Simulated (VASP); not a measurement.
# Rb2As (P4/mmm) in VASP: single point with PBE

Aim: the single point of Rb2As with PBE.

All numbers are computed with VASP 6.6.1; they aren't measurements. Logs are shortened: lines on timing, memory, paths and dates and some standing lists are left out, and cuts for length are marked.

### Step 1. The cell of the first run

It takes space group P4/mmm (No. 123, tetragonal). The conventional cell has a = 5.003 Å, b = 5.003 Å, c = 6.784 Å, α = 90.00°, β = 90.00°, γ = 90.00°. Rb (site symmetry 4/mmm) has 2 As at 3.39 Å within 4.5 Å. Within 4.6 Å of Rb (site symmetry 4/mmm) lie 4 As at 3.54 Å. As (site symmetry 4/mmm) has 6 Rb at 3.39 to 3.54 Å within 4.5 Å.

### Step 2. Single point, PBE

File POSCAR:

```
Rb2As
1.0
    5.0030155431      0.0000000000      0.0000000000
    0.0000000000      5.0030155431      0.0000000000
    0.0000000000      0.0000000000      6.7838948727
Rb As
2 1
Direct
    0.0000000000      0.0000000000      0.0000000000
    0.5000000000      0.5000000000      0.5000000000
    0.0000000000      0.0000000000      0.5000000000
```

File INCAR.step1:

```
SYSTEM = Rb2As
ALGO = Fast ; EDIFF = 1E-6
ENCUT = 520 ; GGA = PE
ISIF = 2 ; ISMEAR = 0
LASPH = .True. ; LCHARG = .True.
LREAL = .False. ; LWAVE = .False.
NBANDS = 18 ; NELM = 60
PREC = Accurate ; SIGMA = 0.1
```

File KPOINTS.step1:

```
k-points
0
Gamma
  10 10 8
  0 0 0
```

File INCAR.step2:

```
SYSTEM = Rb2As
ALGO = Fast ; EDIFF = 1E-6
ENCUT = 520 ; GGA = PE
ICHARG = 11 ; ISIF = 2
ISMEAR = -5 ; LASPH = .True.
LCHARG = .False. ; LORBIT = 11
LREAL = .False. ; LWAVE = .False.
NEDOS = 1001 ; NELM = 60
PREC = Accurate ; SIGMA = 0.1
```

File KPOINTS.step2:

```
k-points
0
Gamma
  15 15 12
  0 0 0
```

Potentials or basis: VASP PAW PBE potentials, release 64 (Rb_sv, As).

The run is started by

```sh
> cat potpaw_PBE.64/Rb_sv/POTCAR potpaw_PBE.64/As/POTCAR > POTCAR
> cp INCAR.step1 INCAR
> cp KPOINTS.step1 KPOINTS
> mpirun -np 1 vasp_std > vasp.out
> cp INCAR.step2 INCAR
> cp KPOINTS.step2 KPOINTS
> mpirun -np 1 vasp_std > vasp.out
```

OUTCAR:

```text
SYSTEM = Rb2As
   EDIFF = 1E-6
   ENCUT = 520
   GGA = PE
   ICHARG = 11
   ISIF = 2
   ISMEAR = -5
   LASPH = .True.
   LORBIT = 11
   LREAL = .False.
   NELM = 60
   PREC = Accurate

 ion  position               nearest neighbor table
   1  0.000  0.000  0.000-   3 3.39   3 3.39   2 4.90   2 4.90   2 4.90   2 4.90   2 4.90   2 4.90
                             2 4.90   2 4.90
   2  0.500  0.500  0.500-   3 3.54   3 3.54   3 3.54   3 3.54   1 4.90   1 4.90   1 4.90   1 4.90
                             1 4.90   1 4.90   1 4.90   1 4.90
   3  0.000  0.000  0.500-   1 3.39   1 3.39   2 3.54   2 3.54   2 3.54   2 3.54

  LATTYP: Found a simple tetragonal cell.
 ALAT       =     5.0030155431
 C/A-ratio  =     1.3559611827

  Lattice vectors:

 A1 = (   5.0030155431,   0.0000000000,   0.0000000000)
 A2 = (   0.0000000000,   5.0030155431,   0.0000000000)
 A3 = (   0.0000000000,   0.0000000000,   6.7838948727)

Analysis of symmetry for initial positions (statically):
=====================================================================
 Subroutine PRICEL returns:
 Original cell was already a primitive cell.

 Routine SETGRP: Setting up the symmetry group for a
 simple tetragonal supercell.

 Subroutine GETGRP returns: Found 16 space group operations
 (whereof 16 operations were pure point group operations)
 out of a pool of 16 trial point group operations.

The static configuration has the point symmetry D_4h.

Analysis of symmetry for dynamics (positions and initial velocities):
=====================================================================
 Subroutine PRICEL returns:
 Original cell was already a primitive cell.

 Routine SETGRP: Setting up the symmetry group for a
 simple tetragonal supercell.

 Subroutine GETGRP returns: Found 16 space group operations
 (whereof 16 operations were pure point group operations)
 out of a pool of 16 trial point group operations.

The dynamic configuration has the point symmetry D_4h.

 Subroutine INISYM returns: Found 16 space group operations
 (whereof 16 operations are pure point group operations),
 and found     1 'primitive' translations

----------------------------------------------------------------------------------------

                                     Primitive cell

  volume of cell :     169.8020

  direct lattice vectors                    reciprocal lattice vectors
     5.003015543  0.000000000  0.000000000     0.199879451  0.000000000  0.000000000
[... 112 lines left out ...]
  Fermi-wavevector in a.u.,A,eV,Ry     =   0.840756  1.588798  9.617553  0.706870
  Thomas-Fermi vector in A             =   1.955189
   LORBIT       =     11    0 simple, 1 ext, 2 COOP (PROOUT), +10 PAW based schemes
   GGA     = PE    functional components
   LHFCALC =     F    Hartree Fock is set to
   AEXX    =    0.0000 exact exchange contribution
   IVDW    =     0    specifies the selected vdW correction
   LEPSILON=     F    determine dielectric tensor
   LRPA    =     F    only Hartree local field effects (RPA)
 non-spin polarized calculation
 RMM-DIIS sequential band-by-band and
 Fermi weights with tetrahedron method with Bloechl corrections
  energy-cutoff  :      520.00
  volume of cell :      169.80
 maximum number of plane-waves:      4609
 NGX is ok and might be reduce to    40

 number of electron      23.0000000 magnetization

 Free energy of the ion-electron system (eV)
  ---------------------------------------------------
  ext. energy  EPLUGINS =         0.00000000
  ---------------------------------------------------
  free energy    TOTEN  =        -6.55860725 eV

  energy without entropy =       -6.55860725  energy(sigma->0) =       -6.55860725

 E-fermi :  -0.0695     XC(G=0):  -6.2545

 val. band max:       -0.0450309463   @ k =   0.0667   0.0667   0.0833
 cond. band min:      -0.0661326143   @ k =   0.4667   0.0667   0.0833
 fundamental gap:     -0.0211016680
 Fermi energy:        -0.0694688386

 k-point     1 :       0.0000    0.0000    0.0000
  band No.  band energies     occupation
      1     -27.9363      2.00000
      2     -26.9554      2.00000
      3     -12.1194      2.00000
      4     -12.1194      2.00000
      5     -11.8987      2.00000
      6     -11.2324      2.00000
      7     -10.9944      2.00000
      8     -10.9944      2.00000
      9      -8.9186      2.00000
     10      -0.2317      2.00000
     11      -0.1186      1.59975
     12       0.3263      0.00000
     13       0.3263      0.00000
     14       2.7419      0.00000
[... 401 lines left out ...]
      2     -26.9534      2.00000
      3     -12.1593      2.00000
      4     -12.1348      2.00000
      5     -11.8871      2.00000
      6     -11.2306      2.00000
      7     -11.1019      2.00000
      8     -11.0144      2.00000
      9      -8.7238      2.00000
     10      -0.7995      2.00000
     11      -0.1437      2.00000
     12      -0.0975      1.94507
     13       1.2385      0.00000
     14       2.9702      0.00000
     15       3.1709      0.00000

 [... further k-points ...]

------------------------ aborting loop because EDIFF is reached ----------------------------------------

  FORCE on cell =-STRESS in cart. coord.  units (eV):
  Direction    XX          YY          ZZ          XY          YZ          ZX
  --------------------------------------------------------------------------------------
  -------------------------------------------------------------------------------------
  Total        0.0604372      0.0604372     -0.0938594      0.0000000     -0.0000000      0.0000000
  in kB        0.5702592      0.5702592     -0.8856164      0.0000000     -0.0000000      0.0000000
  external PRESSURE =       0.0849674 kB  Pullay stress =       0.0000000 kB

 VOLUME and BASIS-vectors are now :
 -----------------------------------------------------------------------------
  energy-cutoff  :      520.00
  volume of cell :      169.80
      direct lattice vectors                 reciprocal lattice vectors
     5.003015543  0.000000000  0.000000000     0.199879451  0.000000000  0.000000000
     0.000000000  5.003015543  0.000000000     0.000000000  0.199879451  0.000000000
     0.000000000  0.000000000  6.783894873     0.000000000  0.000000000  0.147407945

 POSITION                                       TOTAL-FORCE (eV/Angst)
 -----------------------------------------------------------------------------------
      0.00000      0.00000      0.00000         0.000000      0.000000      0.000000
      2.50151      2.50151      3.39195         0.000000      0.000000      0.000000
      0.00000      0.00000      3.39195         0.000000      0.000000      0.000000
 -----------------------------------------------------------------------------------
    total drift:                               -0.000000      0.000000     -0.000000

  FREE ENERGIE OF THE ION-ELECTRON SYSTEM (eV)
  ---------------------------------------------------
  free  energy   TOTEN  =        -6.5586072491 eV

  energy  without entropy=       -6.5586072491  energy(sigma->0) =       -6.55860725

 total charge

# of ion       s       p       d       tot
------------------------------------------
    1        1.955   5.331   0.023   7.309
    2        1.953   5.333   0.026   7.312
    3        1.258   1.402   0.001   2.661
--------------------------------------------------
tot          5.165  12.067   0.050  17.281
```

OSZICAR.step1:

```text
N       E                     dE             d eps       ncg     rms          rms(c)
DAV:   1     0.135621299226E+03    0.13562E+03   -0.89371E+03  3780   0.101E+03
DAV:   2     0.535307957382E+01   -0.13027E+03   -0.12749E+03  4416   0.193E+02
[... 11 lines left out ...]
RMM:  14    -0.657265756327E+01   -0.10941E-03   -0.12732E-03  5963   0.869E-02    0.452E-02
RMM:  15    -0.657264048998E+01    0.17073E-04   -0.35324E-04  5458   0.584E-02    0.188E-02
RMM:  16    -0.657263784610E+01    0.26439E-05   -0.15988E-04  5524   0.382E-02    0.787E-03
RMM:  17    -0.657263941144E+01   -0.15653E-05   -0.47939E-05  5273   0.242E-02    0.409E-03
RMM:  18    -0.657264146672E+01   -0.20553E-05   -0.22632E-05  4846   0.133E-02    0.281E-03
RMM:  19    -0.657264221347E+01   -0.74676E-06   -0.79062E-06  4369   0.814E-03
   1 F= -.65726422E+01 E0= -.65586857E+01  d E =-.279131E-01
```

Run time: 13 min. Hardware: 1 thread of Intel Xeon 8481C, shared host; peak memory 0.76 GiB.

What came out:

```
Valence electrons inside the program's atomic spheres : Rb 7.31; As 2.66
```
